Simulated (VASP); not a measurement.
# Al15N15O (a cell with a defect) in VASP: single point with PBE

Aim: the single point of Al15N15O (a cell with a defect) with PBE.

Program: VASP 6.6.1. These are calculated values, not measurements. Logs are shortened: lines on timing, memory, paths and dates and some standing lists are left out, and cuts for length are marked.

### Step 1. The cell of the first run

The cell holds a defect, 31 atoms: a = 6.260 Å, b = 6.260 Å, c = 10.035 Å, α = 90.00°, β = 90.00°, γ = 120.00°.

### Step 2. Single point, PBE, collinear spin

File INCAR:

```
  PREC = Accurate
  ENCUT = 520
  EDIFF = 1E-7
  ISMEAR = 0
  SIGMA = 0.01
  LREAL = Auto
  LASPH = True
  NELM = 150
  ALGO = Normal
  ISIF = 2
  LWAVE = False
  LCHARG = False
  ISPIN = 2
  MAGMOM = 0.03 0 0 0.01 0.01 0 0 0 0 0 0.01 0.02 0 0 0 0.1 0.07 0.04 0.47 0.38 0.03 0.05 0 0.39 0.06 0.06 0 0.05 0.04 0 0.01
  LORBIT = 11
  NUPDOWN = 3.0
  GGA = PE
  NELECT = 127.0
  NBANDS = 88
```

File KPOINTS:

```
Automatic mesh
0
Gamma
  1 1 1
  0.25 0.25 0.25
```

File POSCAR:

```
Al15N15O
1.0
    6.2595139102      0.0000000601      0.0000000000
   -3.1297570100      5.4208980298      0.0000000000
    0.0000000000      0.0000000000     10.0348065900
Al O N
15 1 15
Direct
    0.3434784585      0.1940472369      0.2582999328
    0.3359299670      0.1672371320      0.7509104336
    0.1635216816      0.3354144219      0.9977973114
    0.3403416203      0.6587430257      0.2555156903
    0.1686006154      0.8334715567      0.5024158299
    0.3374866716      0.6753405662      0.7486550289
    0.1662104525      0.8360783098      1.0088415688
    0.8262853750      0.1613762854      0.2456152598
    0.6598308512      0.3342828332      0.4971092106
    0.8311467747      0.1675120044      0.7444435546
    0.6682205635      0.3340799129      0.9980378385
    0.8131633846      0.6555266637      0.2538554644
    0.6688761261      0.8272747983      0.5016970010
    0.8364696242      0.6689357483      0.7500963817
    0.6669596065      0.8349118519      0.9966071339
    0.3330600708      0.1522835768      0.4460947814
    0.1548518819      0.3291018703      0.1851479015
    0.3313014233      0.1688718688      0.9402585011
    0.1720222875      0.3378153397      0.7085324275
    0.3529234607      0.7033750631      0.4405427826
    0.1679363060      0.8380612897      0.1977548369
    0.3311749802      0.6717041033      0.9390206157
    0.1697380788      0.8371578228      0.6909724053
    0.7839323381      0.1393318856      0.4313518911
    0.6699566288      0.3283377330      0.1827394380
    0.8309327458      0.1680520787      0.9328773727
    0.6665768003      0.3344868675      0.6874013317
    0.8415390304      0.6700828638      0.4465320839
    0.6680548116      0.8351520504      0.1813280895
    0.8346498040      0.6695130717      0.9384045450
    0.6708338971      0.8333315466      0.6913525684
```

Potentials or basis: VASP PAW PBE potentials, release 64 (Al, O, N).

Launch:

```bash
$ cat potpaw_PBE.64/Al/POTCAR potpaw_PBE.64/O/POTCAR potpaw_PBE.64/N/POTCAR > POTCAR
$ mpirun -np 1 vasp_std > vasp.out
```

OUTCAR:

```text
PREC = Accurate
   ENCUT = 520
   EDIFF = 1E-7
   ISMEAR = 0
   LREAL = Auto
   LASPH = True
   NELM = 150
   ISIF = 2
   ISPIN = 2
   LORBIT = 11
   NUPDOWN = 3.0
   GGA = PE
   NELECT = 127.0

 ion  position               nearest neighbor table
   1  0.343  0.194  0.258-  16 1.90  17 1.91  25 1.93  21 2.02  12 2.91   4 2.92   9 2.95   8 3.13
                             5 3.13   8 3.14   3 3.14  11 3.15   7 3.17   4 3.34  12 3.35
   2  0.336  0.167  0.751-  19 1.86  23 1.89  18 1.90  27 1.90  11 3.07   5 3.08   6 3.08   3 3.09
                             9 3.09  10 3.10  14 3.12  14 3.14   7 3.15  10 3.16   6 3.18
   3  0.164  0.335  0.998-  17 1.88  18 1.90  22 1.92  26 1.92   8 3.09   2 3.09  11 3.10   6 3.11
                            10 3.12  15 3.12   4 3.13   7 3.13   7 3.14  15 3.14   1 3.14  11 3.16
   4  0.340  0.659  0.256-  20 1.87  17 1.93  29 1.93  21 1.99   1 2.92  12 2.97  13 3.05   8 3.10
                             5 3.11   7 3.12   3 3.13  15 3.15   8 3.17  12 3.29   1 3.34
   5  0.169  0.833  0.502-  16 1.82  20 1.82  28 1.86  23 1.89   6 3.04  14 3.07   2 3.08   9 3.11
                            13 3.11   4 3.11   1 3.13  13 3.15  12 3.15   9 3.16
   6  0.337  0.675  0.749-  19 1.87  23 1.88  31 1.90  22 1.91   5 3.04  13 3.06  15 3.06   2 3.08
                            10 3.09   3 3.11  14 3.12  14 3.14   7 3.17  10 3.17   2 3.18
   7  0.166  0.836  0.009-  21 1.90  22 1.92  18 1.93  30 1.93  12 3.12   4 3.12  15 3.12   3 3.13
                            11 3.13  11 3.13   3 3.14  15 3.14   2 3.15  14 3.15   1 3.17   6 3.17
   8  0.826  0.161  0.246-  25 1.86  24 1.88  17 1.88  29 1.88  15 3.06  11 3.06   3 3.09   4 3.10
                             9 3.12  12 3.13   1 3.13  12 3.14   1 3.14  13 3.14   4 3.17
   9  0.660  0.334  0.497-  16 1.85  24 1.86  28 1.89  27 1.91   1 2.95  12 3.00  13 3.06  10 3.09
[... 15 lines left out ...]
  18  0.331  0.169  0.940-   2 1.90   3 1.90  11 1.92   7 1.93
  19  0.172  0.338  0.709-   2 1.86   6 1.87  10 1.88
  20  0.353  0.703  0.441-   5 1.82  13 1.83   4 1.87
  21  0.168  0.838  0.198-   7 1.90   4 1.99  12 2.00   1 2.02
  22  0.331  0.672  0.939-  15 1.91   6 1.91   3 1.92   7 1.92
  23  0.170  0.837  0.691-   6 1.88   2 1.89   5 1.89  14 1.90
  24  0.784  0.139  0.431-  13 1.85   9 1.86   8 1.88
  25  0.670  0.328  0.183-  11 1.85   8 1.86  12 1.92   1 1.93
  26  0.831  0.168  0.933-  10 1.89  11 1.90  15 1.92   3 1.92
  27  0.667  0.334  0.687-  10 1.89   2 1.90   9 1.91  14 1.92
  28  0.842  0.670  0.447-   5 1.86  13 1.87   9 1.89  12 1.94
  29  0.668  0.835  0.181-  15 1.85   8 1.88  12 1.91   4 1.93
  30  0.835  0.670  0.938-  14 1.89  15 1.90  11 1.91   7 1.93
  31  0.671  0.833  0.691-  14 1.88  10 1.89   6 1.90  13 1.90

  LATTYP: Found a hexagonal cell.
 ALAT       =     6.2595139102
 C/A-ratio  =     1.6031287308

  Lattice vectors:

 A1 = (   6.2595139102,   0.0000000601,   0.0000000000)
 A2 = (  -3.1297570100,   5.4208980298,   0.0000000000)
 A3 = (   0.0000000000,   0.0000000000,  10.0348065900)

Analysis of symmetry for initial positions (statically):
=====================================================================
 Subroutine PRICEL returns:
 Original cell was already a primitive cell.

 Routine SETGRP: Setting up the symmetry group for a
 hexagonal supercell.

 Subroutine GETGRP returns: Found  1 space group operations
 (whereof  1 operations were pure point group operations)
 out of a pool of 24 trial point group operations.

The static configuration has the point symmetry C_1 .

Analysis of symmetry for dynamics (positions and initial velocities):
=====================================================================
 Subroutine PRICEL returns:
 Original cell was already a primitive cell.

 Routine SETGRP: Setting up the symmetry group for a
 hexagonal supercell.

 Subroutine GETGRP returns: Found  1 space group operations
 (whereof  1 operations were pure point group operations)
 out of a pool of 24 trial point group operations.

The dynamic configuration has the point symmetry C_1 .

Analysis of structural, dynamic, and magnetic symmetry:
=====================================================================
 Subroutine PRICEL returns:
 Original cell was already a primitive cell.

 Routine SETGRP: Setting up the symmetry group for a
 hexagonal supercell.

 Subroutine GETGRP returns: Found  1 space group operations
 (whereof  1 operations were pure point group operations)
 out of a pool of 24 trial point group operations.

The overall configuration has the point symmetry C_1 .

 Subroutine INISYM returns: Found  1 space group operations
 (whereof  1 operations are pure point group operations),
 and found     1 'primitive' translations

[... 114 lines left out ...]
  0.500000 -0.250000  0.250000      2.000000
   k-points           NKPTS =      6   k-points in BZ     NKDIM =      6   number of bands    NBANDS=     88
   number of dos      NEDOS =    301   number of ions     NIONS =     31
   total plane-waves  NPLWV = 184320
   dimension x,y,z NGX =    48 NGY =   48 NGZ =   80
   dimension x,y,z NGXF=    96 NGYF=   96 NGZF=  160
   ions per type =              15   1  15
   NGX,Y,Z   is equivalent  to a cutoff of  12.75, 12.75, 13.25 a.u.
   NGXF,Y,Z  is equivalent  to a cutoff of  25.50, 25.50, 26.51 a.u.
 SYSTEM =  unknown system
   PREC   = accura    normal or accurate (medium, high low for compatibility)
   ISTART =      0    job   : 0-new  1-cont  2-samecut
   ICHARG =      2    charge: 1-file 2-atom 10-const
   ISPIN  =      2    spin polarized calculation?
   LNONCOLLINEAR =      F non collinear calculations
   LSORBIT =      F    spin-orbit coupling
   LASPH  =      T    aspherical Exc in radial PAW
   ENCUT  =  520.0 eV  38.22 Ry    6.18 a.u.  11.64 11.64 18.66*2*pi/ulx,y,z
   NELM   =    150;   NELMIN=  2; NELMDL= -5     # of ELM steps
   EDIFF  = 0.1E-06   stopping-criterion for ELM
   LREAL  =      T    real-space projection
   EDIFFG = 0.1E-05   stopping-criterion for IOM
   NSW    =      0    number of steps for IOM
   IBRION =     -1    ionic relax: 0-MD 1-quasi-New 2-CG
   NFREE  =      0    steps in history (QN), initial steepest desc. (CG)
   ISIF   =      2    stress and relaxation
   ISYM   =      2    0-nonsym 1-usesym 2-fastsym
   POTIM  = 0.5000    time-step for ionic-motion
   TEBEG  =    0.0;   TEEND  =   0.0 temperature during run
   PSTRESS=    0.0 pullay stress
   NELECT =     127.0000    total number of electrons
   NUPDOWN=       3.0000    fix difference up-down
   EMIN   =  10.00;   EMAX   =-10.00  energy-range for DOS
   EFERMI =   0.00;   METHOD = LEGACY
   ISMEAR =     0;   SIGMA  =   0.01  broadening in eV -4-tet -1-fermi 0-gaus
   EFERMI_NEDOS =   21; number of points for ismear=-14 and -15
   IALGO  =     38    algorithm
   IMIX   =      4    mixing-type and parameters
     AMIX     =   0.40;   BMIX     =  1.00
     AMIX_MAG =   1.60;   BMIX_MAG =  1.00
  volume/ion in A,a.u.               =      10.98        74.12
  Fermi-wavevector in a.u.,A,eV,Ry     =   1.178426  2.226903 18.894257  1.388689
  Thomas-Fermi vector in A             =   2.314755
   LORBIT       =     11    0 simple, 1 ext, 2 COOP (PROOUT), +10 PAW based schemes
   GGA     = PE    functional components
   LHFCALC =     F    Hartree Fock is set to
   AEXX    =    0.0000 exact exchange contribution
   IVDW    =     0    specifies the selected vdW correction
   LEPSILON=     F    determine dielectric tensor
   LRPA    =     F    only Hartree local field effects (RPA)
 spin polarized calculation
 Gauss-broadening in eV      SIGMA  =   0.01
  energy-cutoff  :      520.00
  volume of cell :      340.50
 maximum number of plane-waves:      9148
 NGX is ok and might be reduce to    48
   NGX = 23   NGY = 23   NGZ = 37

 number of electron     126.9999997 magnetization       2.9999955

 Free energy of the ion-electron system (eV)
  ---------------------------------------------------
  ext. energy  EPLUGINS =         0.00000000
  ---------------------------------------------------
  free energy    TOTEN  =      -218.96449608 eV

  energy without entropy =     -218.96449608  energy(sigma->0) =     -218.96449608

 E-fermi :   5.6318     XC(G=0): -10.6607

 val. band max:        9.9448007364   @ k =  -0.2500  -0.2500   0.2500
 cond. band min:       5.7336346199   @ k =  -0.2500  -0.2500   0.2500
 fundamental gap:     -4.2111661165
 Fermi energy:         9.9893834516

 spin component 1

 k-point     1 :       0.2500    0.2500    0.2500
  band No.  band energies     occupation
      1     -12.4517      1.00000
      2      -9.2612      1.00000
      3      -8.7879      1.00000
      4      -8.6745      1.00000
      5      -8.5471      1.00000
      6      -8.2139      1.00000
[... 457 lines left out ...]
     74      12.3719      0.00000
     75      12.4230      0.00000
 Fermi energy:         5.6317735779

 spin component 2

 k-point     1 :       0.2500    0.2500    0.2500
  band No.  band energies     occupation
      1     -12.3190      1.00000
      2      -9.1689      1.00000
      3      -8.6774      1.00000
      4      -8.5548      1.00000
      5      -8.4351      1.00000
      6      -8.0717      1.00000
[... 457 lines left out ...]
     74      12.5079      0.00000
     75      12.5330      0.00000
 [bands above 75 left out]

------------------------ aborting loop because EDIFF is reached ----------------------------------------

  FORCE on cell =-STRESS in cart. coord.  units (eV):
  Direction    XX          YY          ZZ          XY          YZ          ZX
  --------------------------------------------------------------------------------------
  -------------------------------------------------------------------------------------
  Total       11.3160569      7.3815192     20.5433317     -2.1849047      0.8292062      0.4587258
  in kB       53.2457380     34.7324548     96.6630745    -10.2806890      3.9016858      2.1584544
  external PRESSURE =      61.5470891 kB  Pullay stress =       0.0000000 kB

 VOLUME and BASIS-vectors are now :
 -----------------------------------------------------------------------------
  energy-cutoff  :      520.00
  volume of cell :      340.50
      direct lattice vectors                 reciprocal lattice vectors
     6.259513910  0.000000060  0.000000000     0.159756813  0.092235641  0.000000000
    -3.129757010  5.420898030  0.000000000    -0.000000002  0.184471279  0.000000000
     0.000000000  0.000000000 10.034806590     0.000000000  0.000000000  0.099653141

 POSITION                                       TOTAL-FORCE (eV/Angst)
 -----------------------------------------------------------------------------------
      1.54269      1.05191      2.59199         0.015066     -0.039550      0.037534
      1.57935      0.90658      7.53524         0.170818     -0.102823     -0.030274
     -0.02620      1.81825     10.01270        -0.103463     -0.002076      0.055922
      0.06867      3.57098      2.56405         0.035540     -0.139638     -0.132543
     -1.55321      4.51816      5.04165        -0.222568      0.185687      0.049245
     -0.00115      3.66095      7.51261         0.079107     -0.041115      0.036176
[... 23 lines left out ...]
      3.12909      3.62936      9.41671         0.153118     -0.124826     -0.017746
      1.59097      4.51741      6.93759        -0.176777      0.100195     -0.093935
 -----------------------------------------------------------------------------------
    total drift:                               -0.010093      0.007629      0.003961

  FREE ENERGIE OF THE ION-ELECTRON SYSTEM (eV)
  ---------------------------------------------------
  free  energy   TOTEN  =      -218.9644960759 eV

  energy  without entropy=     -218.9644960759  energy(sigma->0) =     -218.96449608

 total charge

# of ion       s       p       d       tot
------------------------------------------
    1        0.362   0.398   0.000   0.760
    2        0.380   0.447   0.000   0.827
    3        0.375   0.433   0.000   0.807
    4        0.367   0.420   0.000   0.787
    5        0.379   0.462   0.000   0.841
    6        0.379   0.444   0.000   0.823
[... 23 lines left out ...]
   30        1.230   2.615   0.000   3.845
   31        1.231   2.633   0.000   3.864
--------------------------------------------------
tot         25.770  48.981   0.000  74.751

 magnetization (x)

# of ion       s       p       d       tot
------------------------------------------
    1        0.014   0.028   0.000   0.042
    2       -0.002  -0.002   0.000  -0.004
    3        0.003   0.003   0.000   0.006
    4        0.001   0.012   0.000   0.012
    5        0.003   0.014   0.000   0.016
    6       -0.002  -0.002   0.000  -0.004
[... 23 lines left out ...]
   30        0.000   0.001   0.000   0.001
   31       -0.000   0.003   0.000   0.002
--------------------------------------------------
tot          0.115   1.544   0.000   1.659
```

Run time: 31 min. Hardware: 1 thread of Intel Xeon 8259CL, shared host; peak memory 0.71 GiB.

Results:

```
Free energy                                           : -218.9645 eV
Largest force                                         : 0.326 eV/Å
Net moment                                            : 3.00 μB per cell
Site moments                                          : Al +0.04, -0.00, +0.01, +0.02, +0.00, -0.01 (each value once); O +0.08; N +0.05, +0.04, +0.42, +0.38, +0.01, +0.00, +0.36, +0.06 (each value once) μB
Valence electrons inside the program's atomic spheres : Al 0.76, 0.83, 0.81, 0.79, 0.84, 0.82, 0.80, 0.78, 0.85 (each value once); O 5.12; N 3.85, 3.84, 3.74, 3.78, 3.77, 3.87, 3.76, 3.86 (each value once)
```

Forces on the atoms (eV/Å):
```
Al   0.015 -0.040  0.038
Al   0.171 -0.103 -0.030
Al  -0.103 -0.002  0.056
Al   0.036 -0.140 -0.133
Al  -0.223  0.186  0.049
Al   0.079 -0.041  0.036
Al  -0.116  0.076  0.036
Al   0.208 -0.044 -0.032
Al  -0.179  0.055 -0.050
Al   0.119 -0.016 -0.013
Al  -0.140  0.079 -0.019
Al   0.117  0.000  0.050
Al   0.149 -0.009  0.183
Al   0.151 -0.099 -0.005
Al  -0.051  0.078 -0.005
O    0.124 -0.150 -0.021
N   -0.090  0.061  0.053
N    0.215 -0.086 -0.059
N   -0.282  0.030 -0.061
N   -0.036 -0.210  0.073
N   -0.172  0.024 -0.014
N    0.120 -0.065  0.003
N   -0.099  0.070  0.060
N    0.177  0.268  0.060
N   -0.068  0.044 -0.188
N    0.118 -0.066  0.048
N   -0.163  0.079  0.033
N    0.009 -0.053 -0.134
N   -0.060  0.098  0.099
N    0.153 -0.125 -0.018
N   -0.177  0.100 -0.094
```

Caveat: the k points lie up to 0.58 Å⁻¹ apart; the cell carries a net charge on a neutralising background, which shifts energy and pressure; the cell is charged against a uniform background, so pressure and absolute levels hang on convention; the moment is held away from its start; the total moment is fixed, so each spin has its own Fermi level and the state may be an excited one.
